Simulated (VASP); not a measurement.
Crystal: NbN.

```
CELL_PARAMETERS angstrom
0.00000 2.19450 2.19450
2.19450 0.00000 2.19450
2.19450 2.19450 0.00000
ATOMIC_POSITIONS crystal
Nb 0.50000 0.50000 0.50000
N 0.00000 0.00000 0.00000
```

Base run:

| Item | Value |
| --- | --- |
| Program | VASP 6.6.1 |
| Functional | LDA |
| Potentials or basis | VASP PAW LDA potentials, release 64 (Nb_sv, N) |
| Cutoff | 600 eV |
| k mesh | 7 × 7 × 7 |
| Occupations | gaussian, width 0.05 eV |
| Spin | collinear spin |
| Starting moments | [0.06, -0.01] μB |
| Hubbard terms | Nb d U = 3.0 eV |

Its results: pressure -0.4 GPa; net moment 0.00 μB per cell.

Q: The run is repeated on the same cell with these changes: moments at the start from [0.06, -0.01] to [2.0, 0.0]. What comes out?

A: Pressure -0.4 GPa; net moment -0.11 μB per cell; site moments Nb -0.09; N +0.00 μB.

Caveats: a moment this small can come from the mesh or the smearing (at least some runs).

Cost: of two timed runs behind this (LDA+U single point; inputs of 2 atoms), the shorter took 50 s of wall time and the longer 67 s, on one MPI rank of Intel Xeon 8259CL. Launch command: `mpirun -np 1 vasp_std > vasp.out`. The hosts were shared with other jobs.
